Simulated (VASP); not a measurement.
# Pb (I4/mmm) in VASP: notebook

Pb is run at these levels: PBEsol; tasks: single point.

All numbers are computed with VASP 6.6.1; they aren't measurements. Logs are shortened: lines on timing, memory, paths and dates and some standing lists are left out, and cuts for length are marked.

### Step 1. The cell of the first run

Symmetry: I4/mmm, No. 139, tetragonal system. Conventional cell: a = 4.444 Å, b = 4.444 Å, c = 3.142 Å, α = 90.00°, β = 90.00°, γ = 90.00°. Within 4.1 Å of Pb (site symmetry 4/mmm) lie 10 Pb at 3.14 to 3.51 Å.

### Step 2. Single point, PBEsol

INCAR reads:

```
  PREC = Accurate
  ENCUT = 520
  EDIFF = 1E-6
  ISMEAR = 0
  SIGMA = 0.15
  LREAL = False
  LASPH = True
  NELM = 80
  ALGO = Fast
  ISIF = 2
  LWAVE = False
  LCHARG = True
  GGA = PS
  LELF = True
  LVHAR = True
  NBANDS = 13
```

KPOINTS reads:

```
regular mesh
0
Gamma
  18 18 18
```

POSCAR reads:

```
Pb
1.0
   -2.2222045972      2.2222045972      1.5710986502
    2.2222045972     -2.2222045972      1.5710986502
    2.2222045972      2.2222045972     -1.5710986502
Pb
1
Direct
    0.0000000000      0.0000000000      0.0000000000
```

Potentials or basis: VASP PAW PBE potentials, release 64 (Pb_d).

On the command line:

```
> cat potpaw_PBE.64/Pb_d/POTCAR > POTCAR
> mpirun -np 1 vasp_std > vasp.out
```

OUTCAR:

```text
PREC = Accurate
   ENCUT = 520
   EDIFF = 1E-6
   ISMEAR = 0
   LREAL = False
   LASPH = True
   NELM = 80
   ISIF = 2
   GGA = PS

 ion  position               nearest neighbor table
   1  0.000  0.000  0.000-

  LATTYP: Found a body centered tetragonal cell.
 ALAT       =     4.4444091944
 C/A-ratio  =     0.7070000000

  Lattice vectors:

 A1 = (  -2.2222045972,   2.2222045972,   1.5710986502)
 A2 = (   2.2222045972,  -2.2222045972,   1.5710986502)
 A3 = (   2.2222045972,   2.2222045972,  -1.5710986502)

Analysis of symmetry for initial positions (statically):
=====================================================================
 Subroutine PRICEL returns:
 Original cell was already a primitive cell.

 Routine SETGRP: Setting up the symmetry group for a
 body centered tetragonal supercell.

 Subroutine GETGRP returns: Found 16 space group operations
 (whereof 16 operations were pure point group operations)
 out of a pool of 16 trial point group operations.

The static configuration has the point symmetry D_4h.

Analysis of symmetry for dynamics (positions and initial velocities):
=====================================================================
 Subroutine PRICEL returns:
 Original cell was already a primitive cell.

 Routine SETGRP: Setting up the symmetry group for a
 body centered tetragonal supercell.

 Subroutine GETGRP returns: Found 16 space group operations
 (whereof 16 operations were pure point group operations)
 out of a pool of 16 trial point group operations.

The dynamic configuration has the point symmetry D_4h.

 Subroutine INISYM returns: Found 16 space group operations
 (whereof 16 operations are pure point group operations),
 and found     1 'primitive' translations

----------------------------------------------------------------------------------------

                                     Primitive cell

  volume of cell :      31.0336

  direct lattice vectors                    reciprocal lattice vectors
    -2.222204597  2.222204597  1.571098650     0.000000000  0.225001785  0.318248634
     2.222204597 -2.222204597  1.571098650     0.225001785  0.000000000  0.318248634
     2.222204597  2.222204597 -1.571098650     0.225001785  0.225001785  0.000000000

  length of vectors
     3.513507864  3.513507864  3.513507864     0.389753764  0.389753764  0.318200575

  position of ions in fractional coordinates (direct lattice)
     0.000000000  0.000000000  0.000000000

  ion indices of the primitive-cell ions
   primitive index   ion index
                 1           1

----------------------------------------------------------------------------------------

 KPOINTS: regular mesh

Automatic generation of k-mesh.
 Grid dimensions read from file:
 generate k-points for:   18   18   18

 Generating k-lattice:

  Cartesian coordinates                     Fractional coordinates (reciprocal lattice)
     0.000000000  0.012500099  0.017680480     0.055555556  0.000000000 -0.000000000
     0.012500099  0.000000000  0.017680480     0.000000000  0.055555556 -0.000000000
     0.012500099  0.012500099  0.000000000     0.000000000  0.000000000  0.055555556

  Length of vectors
     0.021652987  0.021652987  0.017677810

  Shift w.r.t. Gamma in fractional coordinates (k-lattice)
     0.000000000  0.000000000  0.000000000

 Subroutine IBZKPT returns following result:
 ===========================================

 Found    480 irreducible k-points:

 Following reciprocal coordinates:
            Coordinates               Weight
  0.000000  0.000000  0.000000      1.000000
  0.055556 -0.000000  0.000000      8.000000
  0.111111 -0.000000  0.000000      8.000000
  0.166667 -0.000000  0.000000      8.000000
  0.222222  0.000000  0.000000      8.000000
  0.277778 -0.000000  0.000000      8.000000
[... 16 lines left out ...]
 -0.277778  0.055556 -0.000000     16.000000
 -0.222222  0.055556  0.000000     16.000000
 [... further k-points ...]
   k-points           NKPTS =    480   k-points in BZ     NKDIM =    480   number of bands    NBANDS=     13
   number of dos      NEDOS =    301   number of ions     NIONS =      1
   total plane-waves  NPLWV =  21952
   dimension x,y,z NGX =    28 NGY =   28 NGZ =   28
   dimension x,y,z NGXF=    56 NGYF=   56 NGZF=   56
   ions per type =               1
   NGX,Y,Z   is equivalent  to a cutoff of  13.25, 13.25, 13.25 a.u.
   NGXF,Y,Z  is equivalent  to a cutoff of  26.50, 26.50, 26.50 a.u.
 SYSTEM =  unknown system
   PREC   = accura    normal or accurate (medium, high low for compatibility)
   ISTART =      0    job   : 0-new  1-cont  2-samecut
   ICHARG =      2    charge: 1-file 2-atom 10-const
   ISPIN  =      1    spin polarized calculation?
   LNONCOLLINEAR =      F non collinear calculations
   LSORBIT =      F    spin-orbit coupling
   LASPH  =      T    aspherical Exc in radial PAW
   ENCUT  =  520.0 eV  38.22 Ry    6.18 a.u.   6.53  6.53  6.53*2*pi/ulx,y,z
   NELM   =     80;   NELMIN=  2; NELMDL= -5     # of ELM steps
   EDIFF  = 0.1E-05   stopping-criterion for ELM
   LREAL  =      F    real-space projection
   EDIFFG = 0.1E-04   stopping-criterion for IOM
   NSW    =      0    number of steps for IOM
   IBRION =     -1    ionic relax: 0-MD 1-quasi-New 2-CG
   NFREE  =      0    steps in history (QN), initial steepest desc. (CG)
   ISIF   =      2    stress and relaxation
   ISYM   =      2    0-nonsym 1-usesym 2-fastsym
   POTIM  = 0.5000    time-step for ionic-motion
   TEBEG  =    0.0;   TEEND  =   0.0 temperature during run
   PSTRESS=    0.0 pullay stress
   NELECT =      14.0000    total number of electrons
   NUPDOWN=      -1.0000    fix difference up-down
   EMIN   =  10.00;   EMAX   =-10.00  energy-range for DOS
   EFERMI =   0.00;   METHOD = LEGACY
   ISMEAR =     0;   SIGMA  =   0.15  broadening in eV -4-tet -1-fermi 0-gaus
   EFERMI_NEDOS =   21; number of points for ismear=-14 and -15
   IALGO  =     68    algorithm
   IMIX   =      4    mixing-type and parameters
     AMIX     =   0.40;   BMIX     =  1.00
     AMIX_MAG =   1.60;   BMIX_MAG =  1.00
  volume/ion in A,a.u.               =      31.03       209.42
  Fermi-wavevector in a.u.,A,eV,Ry     =   1.255568  2.372680 21.448927  1.576452
  Thomas-Fermi vector in A             =   2.389319
   LORBIT       =      0    0 simple, 1 ext, 2 COOP (PROOUT), +10 PAW based schemes
   GGA     = PS    functional components
   LHFCALC =     F    Hartree Fock is set to
   AEXX    =    0.0000 exact exchange contribution
   IVDW    =     0    specifies the selected vdW correction
   LEPSILON=     F    determine dielectric tensor
   LRPA    =     F    only Hartree local field effects (RPA)
 non-spin polarized calculation
 RMM-DIIS sequential band-by-band and
 Gauss-broadening in eV      SIGMA  =   0.15
  energy-cutoff  :      520.00
  volume of cell :       31.03
 maximum number of plane-waves:       873
 NGX is ok and might be reduce to    28

 number of electron      14.0000001 magnetization

 Free energy of the ion-electron system (eV)
  ---------------------------------------------------
  ext. energy  EPLUGINS =         0.00000000
  ---------------------------------------------------
  free energy    TOTEN  =        -3.90899386 eV

  energy without entropy =       -3.90350403  energy(sigma->0) =       -3.90624895

 E-fermi :   6.8171     XC(G=0): -10.1938

 val. band max:        6.8003355850   @ k =  -0.3889   0.5000   0.2778
 cond. band min:       6.8233644530   @ k =  -0.1667  -0.2222   0.0556
 fundamental gap:      0.0230288681
 Fermi energy:         6.8170631899

 k-point     1 :       0.0000    0.0000    0.0000
  band No.  band energies     occupation
      1     -10.3689      2.00000
      2     -10.2866      2.00000
      3     -10.0219      2.00000
      4     -10.0219      2.00000
      5      -9.9444      2.00000
      6      -4.9109      2.00000
      7      11.8113      0.00000
      8      11.8113      0.00000
      9      15.3282      0.00000
     10      16.2689      0.00000
     11      17.3624      0.00000
     12      19.6892      0.00000
     13      19.6892      0.00000

 k-point     2 :       0.0556   -0.0000    0.0000
  band No.  band energies     occupation
      1     -10.3514      2.00000
      2     -10.2799      2.00000
      3     -10.0270      2.00000
      4     -10.0266      2.00000
      5      -9.9468      2.00000
      6      -4.8377      2.00000
      7      11.6426      0.00000
      8      11.6993      0.00000
      9      15.6029      0.00000
     10      16.4767      0.00000
     11      16.6777      0.00000
     12      19.2333      0.00000
     13      19.2953      0.00000

 k-point     3 :       0.1111   -0.0000    0.0000
  band No.  band energies     occupation
      1     -10.3015      2.00000
      2     -10.2622      2.00000
      3     -10.0416      2.00000
      4     -10.0383      2.00000
      5      -9.9536      2.00000
      6      -4.6169      2.00000
      7      11.2376      0.00000
      8      11.4159      0.00000
      9      15.0287      0.00000
     10      16.3576      0.00000
     11      17.0397      0.00000
     12      18.3634      0.00000
     13      18.4612      0.00000
[... 305 lines left out ...]
 k-point    23 :      -0.2778    0.0556   -0.0000
  band No.  band energies     occupation
      1     -10.2319      2.00000
      2     -10.1686      2.00000
      3     -10.0670      2.00000
      4     -10.0142      2.00000
      5      -9.9814      2.00000
      6      -3.4982      2.00000
      7       8.8433      0.00000
      8      10.3205      0.00000
      9      11.4137      0.00000
     10      15.8973      0.00000
     11      17.3012      0.00000
     12      19.0003      0.00000
     13      20.2729      0.00000

 k-point    24 :      -0.2222    0.0556    0.0000
  band No.  band energies     occupation
      1     -10.2384      2.00000
      2     -10.2296      2.00000
      3     -10.0627      2.00000
      4     -10.0262      2.00000
      5      -9.9708      2.00000
      6      -4.0619      2.00000
      7       9.4460      0.00000
      8      11.0347      0.00000
      9      12.7861      0.00000
     10      16.7942      0.00000
     11      17.8715      0.00000
     12      18.1883      0.00000
     13      19.4094      0.00000

 [... further k-points ...]

------------------------ aborting loop because EDIFF is reached ----------------------------------------

  FORCE on cell =-STRESS in cart. coord.  units (eV):
  Direction    XX          YY          ZZ          XY          YZ          ZX
  --------------------------------------------------------------------------------------
  -------------------------------------------------------------------------------------
  Total       -0.3827518     -0.3827518      0.9694777      0.0000000     -0.0000000      0.0000000
  in kB      -19.7604244    -19.7604244     50.0514747      0.0000000     -0.0000000      0.0000000
  external PRESSURE =       3.5102086 kB  Pullay stress =       0.0000000 kB

 VOLUME and BASIS-vectors are now :
 -----------------------------------------------------------------------------
  energy-cutoff  :      520.00
  volume of cell :       31.03
      direct lattice vectors                 reciprocal lattice vectors
    -2.222204597  2.222204597  1.571098650     0.000000000  0.225001785  0.318248634
     2.222204597 -2.222204597  1.571098650     0.225001785  0.000000000  0.318248634
     2.222204597  2.222204597 -1.571098650     0.225001785  0.225001785  0.000000000

 POSITION                                       TOTAL-FORCE (eV/Angst)
 -----------------------------------------------------------------------------------
      0.00000      0.00000      0.00000         0.000000      0.000000      0.000000
 -----------------------------------------------------------------------------------
    total drift:                               -0.000000     -0.000000     -0.000000

  FREE ENERGIE OF THE ION-ELECTRON SYSTEM (eV)
  ---------------------------------------------------
  free  energy   TOTEN  =        -3.9089938646 eV

  energy  without entropy=       -3.9035040312  energy(sigma->0) =       -3.90624895
```

Run time: 84 s. Hardware: 1 thread of Intel Xeon 6975P-C (Granite Rapids), shared host; peak memory 0.3 GiB.

What came out:

| Item | Value |
| --- | --- |
| Free energy | -3.9090 eV |
| Pressure | 0.4 GPa |
| Band gap on the k mesh | zero (bands 7 and 8 overlap by 7.31 eV) |

Stress tensor (GPa, compression positive):
```
-1.98  0.00  0.00
 0.00 -1.98  0.00
 0.00  0.00  5.01
```

Caveat: the stress differs along the axes, from -2 to 5 GPa; the PAW data sets were made with another functional, which shifts forces and pressure a little; spin-orbit coupling is left out, which moves the levels of the heavy elements.

(Part 1 of 2 ends here.)

The gap in the log of VASP goes by the Fermi energy; the results here count the filled bands.